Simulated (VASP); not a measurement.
# Ca in VASP: single point with PBE

Aim: the single point of Ca with PBE.

All numbers are computed with VASP 6.6.1; they aren't measurements. Logs are shortened: lines on timing, memory, paths and dates and some standing lists are left out, and cuts for length are marked.

### 1 The cell of the first run

The cell holds a sublattice, 1 atom: a = 5.241 Å, b = 5.241 Å, c = 5.568 Å, α = 61.93°, β = 61.93°, γ = 60.00°.

### 2 Single point, PBE

INCAR

```
SYSTEM = Ca
ALGO = Normal
EDIFF = 1E-6
ENCUT = 400
GGA = PE
GGA_COMPAT = .False.
ISIF = 2
ISMEAR = 0
LASPH = .True.
LCHARG = .False.
LREAL = .False.
LWAVE = .False.
NBANDS = 11
NELM = 120
PREC = Accurate
SIGMA = 0.1
```

KPOINTS

```
k-points
0
Gamma
  6 6 6
  0 0 0
```

POSCAR

```
Ca
1.0
   -2.6205955626      4.5390046606      0.0000000000
   -5.2411911252      0.0000000000      0.0000000000
   -2.6205955626      1.5130015535      4.6743805959
Ca
1
Direct
    0.5000000000      0.5000000000      0.5000000000
```

Potentials or basis: VASP PAW PBE potentials, release 64 (Ca_sv).

Launch:

```sh
> cat potpaw_PBE.64/Ca_sv/POTCAR > POTCAR
> mpirun -np 1 vasp_std > vasp.out
```

OUTCAR:

```text
SYSTEM = Ca
   EDIFF = 1E-6
   ENCUT = 400
   GGA = PE
   ISIF = 2
   ISMEAR = 0
   LASPH = .True.
   LREAL = .False.
   NELM = 120
   PREC = Accurate

 ion  position               nearest neighbor table
   1  0.500  0.500  0.500-

  LATTYP: Found a trigonal (rhomboedric) cell.
 ALAT       =     5.5683506319
 COS(alpha) =     0.5570274147

  Lattice vectors:

 A1 = (  -0.0000000000,  -3.0260031071,   4.6743805959)
 A2 = (   2.6205955626,   1.5130015535,   4.6743805959)
 A3 = (  -2.6205955626,   1.5130015535,   4.6743805959)

Analysis of symmetry for initial positions (statically):
=====================================================================
 Subroutine PRICEL returns:
 Original cell was already a primitive cell.

 Routine SETGRP: Setting up the symmetry group for a
 trigonal (rhombohedral) supercell.

 Subroutine GETGRP returns: Found 12 space group operations
 (whereof 12 operations were pure point group operations)
 out of a pool of 12 trial point group operations.

The static configuration has the point symmetry D_3d.

Analysis of symmetry for dynamics (positions and initial velocities):
=====================================================================
 Subroutine PRICEL returns:
 Original cell was already a primitive cell.

 Routine SETGRP: Setting up the symmetry group for a
 trigonal (rhombohedral) supercell.

 Subroutine GETGRP returns: Found 12 space group operations
 (whereof 12 operations were pure point group operations)
 out of a pool of 12 trial point group operations.

The dynamic configuration has the point symmetry D_3d.

 Subroutine INISYM returns: Found 12 space group operations
 (whereof 12 operations are pure point group operations),
 and found     1 'primitive' translations

----------------------------------------------------------------------------------------

                                     Primitive cell

  volume of cell :     111.2025

  direct lattice vectors                    reciprocal lattice vectors
    -2.620595563  4.539004661  0.000000000     0.000000000  0.220312618 -0.071310696
    -5.241191125  0.000000000  0.000000000    -0.190796324 -0.110156309 -0.071310696
    -2.620595563  1.513001554  4.674380596     0.000000000  0.000000000  0.213932088

  length of vectors
     5.241191125  5.241191125  5.568350632     0.231566114  0.231566114  0.213932088

  position of ions in fractional coordinates (direct lattice)
     0.500000000  0.500000000  0.500000000

  ion indices of the primitive-cell ions
   primitive index   ion index
                 1           1

----------------------------------------------------------------------------------------

 KPOINTS: k-points

Automatic generation of k-mesh.
 Grid dimensions read from file:
 generate k-points for:    6    6    6

 Generating k-lattice:

  Cartesian coordinates                     Fractional coordinates (reciprocal lattice)
     0.000000000  0.036718770 -0.011885116     0.166666667  0.000000000 -0.000000000
    -0.031799387 -0.018359385 -0.011885116    -0.000000000  0.166666667 -0.000000000
     0.000000000  0.000000000  0.035655348     0.000000000  0.000000000  0.166666667

  Length of vectors
     0.038594352  0.038594352  0.035655348

  Shift w.r.t. Gamma in fractional coordinates (k-lattice)
     0.000000000  0.000000000  0.000000000

 Subroutine IBZKPT returns following result:
 ===========================================

 Found     32 irreducible k-points:

 Following reciprocal coordinates:
            Coordinates               Weight
  0.000000  0.000000  0.000000      1.000000
  0.166667  0.000000  0.000000      6.000000
  0.333333  0.000000  0.000000      6.000000
  0.500000  0.000000  0.000000      3.000000
  0.166667  0.166667  0.000000      6.000000
  0.333333  0.166667  0.000000     12.000000
[... 16 lines left out ...]
 -0.166667  0.500000  0.166667     12.000000
 -0.333333 -0.333333  0.166667      6.000000
 [... further k-points ...]
   k-points           NKPTS =     32   k-points in BZ     NKDIM =     32   number of bands    NBANDS=     11
   number of dos      NEDOS =    301   number of ions     NIONS =      1
   total plane-waves  NPLWV =  46656
   dimension x,y,z NGX =    36 NGY =   36 NGZ =   36
   dimension x,y,z NGXF=    72 NGYF=   72 NGZF=   72
   ions per type =               1
   NGX,Y,Z   is equivalent  to a cutoff of  11.42, 11.42, 10.75 a.u.
   NGXF,Y,Z  is equivalent  to a cutoff of  22.84, 22.84, 21.50 a.u.
 SYSTEM =  Ca
   PREC   = accura    normal or accurate (medium, high low for compatibility)
   ISTART =      0    job   : 0-new  1-cont  2-samecut
   ICHARG =      2    charge: 1-file 2-atom 10-const
   ISPIN  =      1    spin polarized calculation?
   LNONCOLLINEAR =      F non collinear calculations
   LSORBIT =      F    spin-orbit coupling
   LASPH  =      T    aspherical Exc in radial PAW
   ENCUT  =  400.0 eV  29.40 Ry    5.42 a.u.   8.55  8.55  9.08*2*pi/ulx,y,z
   NELM   =    120;   NELMIN=  2; NELMDL= -5     # of ELM steps
   EDIFF  = 0.1E-05   stopping-criterion for ELM
   LREAL  =      F    real-space projection
   EDIFFG = 0.1E-04   stopping-criterion for IOM
   NSW    =      0    number of steps for IOM
   IBRION =     -1    ionic relax: 0-MD 1-quasi-New 2-CG
   NFREE  =      0    steps in history (QN), initial steepest desc. (CG)
   ISIF   =      2    stress and relaxation
   ISYM   =      2    0-nonsym 1-usesym 2-fastsym
   POTIM  = 0.5000    time-step for ionic-motion
   TEBEG  =    0.0;   TEEND  =   0.0 temperature during run
   PSTRESS=    0.0 pullay stress
   NELECT =      10.0000    total number of electrons
   NUPDOWN=      -1.0000    fix difference up-down
   EMIN   =  10.00;   EMAX   =-10.00  energy-range for DOS
   EFERMI =   0.00;   METHOD = LEGACY
   ISMEAR =     0;   SIGMA  =   0.10  broadening in eV -4-tet -1-fermi 0-gaus
   EFERMI_NEDOS =   21; number of points for ismear=-14 and -15
   IALGO  =     38    algorithm
   IMIX   =      4    mixing-type and parameters
     AMIX     =   0.40;   BMIX     =  1.00
     AMIX_MAG =   1.60;   BMIX_MAG =  1.00
  volume/ion in A,a.u.               =     111.20       750.43
  Fermi-wavevector in a.u.,A,eV,Ry     =   0.733449  1.386018  7.319220  0.537947
  Thomas-Fermi vector in A             =   1.826160
   LORBIT       =      0    0 simple, 1 ext, 2 COOP (PROOUT), +10 PAW based schemes
   GGA     = PE    functional components
   LHFCALC =     F    Hartree Fock is set to
   AEXX    =    0.0000 exact exchange contribution
   IVDW    =     0    specifies the selected vdW correction
   LEPSILON=     F    determine dielectric tensor
   LRPA    =     F    only Hartree local field effects (RPA)
 non-spin polarized calculation
 Gauss-broadening in eV      SIGMA  =   0.10
  energy-cutoff  :      400.00
  volume of cell :      111.20
 maximum number of plane-waves:      2049
 NGX is ok and might be reduce to    36
   NGX = 17   NGY = 17   NGZ = 19

 number of electron      10.0000000 magnetization

 Free energy of the ion-electron system (eV)
  ---------------------------------------------------
  ext. energy  EPLUGINS =         0.00000000
  ---------------------------------------------------
  free energy    TOTEN  =        -0.72615802 eV

  energy without entropy =       -0.71974273  energy(sigma->0) =       -0.72295038

 E-fermi :  -0.6395     XC(G=0):  -5.2263

 val. band max:       -0.7205274657   @ k =   0.5000   0.0000   0.0000
 cond. band min:      -0.6269944490   @ k =  -0.1667  -0.1667   0.3333
 fundamental gap:      0.0935330167
 Fermi energy:        -0.6394966142

 k-point     1 :       0.0000    0.0000    0.0000
  band No.  band energies     occupation
      1     -44.6426      2.00000
      2     -25.5782      2.00000
      3     -25.5579      2.00000
      4     -25.5579      2.00000
      5      -3.1036      2.00000
      6       0.2970      0.00000
      7       0.4597      0.00000
      8       0.4597      0.00000
      9       0.7152      0.00000
     10       0.7152      0.00000
     11       3.7019      0.00000

 k-point     2 :       0.1667    0.0000    0.0000
  band No.  band energies     occupation
      1     -44.6426      2.00000
      2     -25.5783      2.00000
      3     -25.5585      2.00000
      4     -25.5580      2.00000
      5      -2.8695      2.00000
      6       0.3064      0.00000
      7       0.3706      0.00000
      8       0.5281      0.00000
      9       0.6775      0.00000
     10       0.6898      0.00000
     11       3.1490      0.00000

 k-point     3 :       0.3333    0.0000    0.0000
  band No.  band energies     occupation
      1     -44.6426      2.00000
      2     -25.5784      2.00000
      3     -25.5597      2.00000
      4     -25.5583      2.00000
      5      -2.1961      2.00000
      6      -0.0594      0.00000
      7       0.3431      0.00000
      8       0.5194      0.00000
      9       0.7376      0.00000
     10       0.8204      0.00000
     11       1.4912      0.00000

 k-point     4 :       0.5000    0.0000    0.0000
  band No.  band energies     occupation
      1     -44.6425      2.00000
      2     -25.5784      2.00000
      3     -25.5603      2.00000
      4     -25.5585      2.00000
      5      -1.4391      2.00000
      6      -0.7205      1.74818
      7       0.3000      0.00000
      8       0.4794      0.00000
      9       0.7811      0.00000
     10       0.9465      0.00000
     11       0.9469      0.00000
[... 239 lines left out ...]
 k-point    22 :      -0.3333    0.5000    0.1667
  band No.  band energies     occupation
      1     -44.6425      2.00000
      2     -25.5788      2.00000
      3     -25.5600      2.00000
      4     -25.5590      2.00000
      5      -0.6267      0.85632
      6      -0.2660      0.00000
      7      -0.1595      0.00000
      8       0.1806      0.00000
      9       0.8193      0.00000
     10       0.9624      0.00000
     11       1.1256      0.00000

 k-point    23 :      -0.1667    0.5000    0.1667
  band No.  band energies     occupation
      1     -44.6425      2.00000
      2     -25.5787      2.00000
      3     -25.5600      2.00000
      4     -25.5589      2.00000
      5      -0.8957      1.99971
      6      -0.4637      0.01292
      7       0.0356      0.00000
      8       0.3631      0.00000
      9       0.6943      0.00000
     10       0.9544      0.00000
     11       1.1322      0.00000

 k-point    24 :      -0.3333   -0.3333    0.1667
  band No.  band energies     occupation
      1     -44.6426      2.00000
      2     -25.5790      2.00000
      3     -25.5597      2.00000
      4     -25.5586      2.00000
      5      -1.3192      2.00000
      6      -0.2096      0.00000
      7       0.0301      0.00000
      8       0.7232      0.00000
      9       0.7657      0.00000
     10       0.8757      0.00000
     11       0.9731      0.00000

 [... further k-points ...]

------------------------ aborting loop because EDIFF is reached ----------------------------------------

  FORCE on cell =-STRESS in cart. coord.  units (eV):
  Direction    XX          YY          ZZ          XY          YZ          ZX
  --------------------------------------------------------------------------------------
  -------------------------------------------------------------------------------------
  Total       -1.5504357     -1.5504357     -1.4327742      0.0000000      0.0000000     -0.0000000
  in kB      -22.3382759    -22.3382759    -20.6430388      0.0000000      0.0000000     -0.0000000
  external PRESSURE =     -21.7731968 kB  Pullay stress =       0.0000000 kB

 VOLUME and BASIS-vectors are now :
 -----------------------------------------------------------------------------
  energy-cutoff  :      400.00
  volume of cell :      111.20
      direct lattice vectors                 reciprocal lattice vectors
    -2.620595563  4.539004661  0.000000000     0.000000000  0.220312618 -0.071310696
    -5.241191125  0.000000000  0.000000000    -0.190796324 -0.110156309 -0.071310696
    -2.620595563  1.513001554  4.674380596     0.000000000  0.000000000  0.213932088

 POSITION                                       TOTAL-FORCE (eV/Angst)
 -----------------------------------------------------------------------------------
     -5.24119      3.02600      2.33719         0.000000     -0.000000      0.000000
 -----------------------------------------------------------------------------------
    total drift:                               -0.000000      0.000000      0.000000

  FREE ENERGIE OF THE ION-ELECTRON SYSTEM (eV)
  ---------------------------------------------------
  free  energy   TOTEN  =        -0.7261580234 eV

  energy  without entropy=       -0.7197427346  energy(sigma->0) =       -0.72295038
```

Wall time 70 s (1 thread of Intel Xeon 8259CL, shared host); peak memory 0.17 GiB.

Results:

- Free energy: -0.7262 eV
- Pressure: -2.2 GPa
- Band gap on the k mesh: zero (bands 5 and 6 overlap by 0.22 eV)

Levels at points of the mesh, in eV from the Fermi level:
```tsv
k point	band 2	band 3	band 4	band 5	band 6	band 7	band 8	band 9
(0.00, 0.00, 0.00)	-24.94	-24.92	-24.92	-2.46	0.94	1.10	1.10	1.35
(0.50, 0.00, 0.00)	-24.94	-24.92	-24.92	-0.80	-0.08	0.94	1.12	1.42
(0.50, 0.50, 0.00)	-24.94	-24.92	-24.92	-0.24	0.31	0.55	1.34	1.50
(0.00, 0.00, 0.50)	-24.94	-24.92	-24.92	-1.18	-0.21	1.07	1.07	1.47
```

The gap in the log of VASP goes by the Fermi energy; the results here count the filled bands.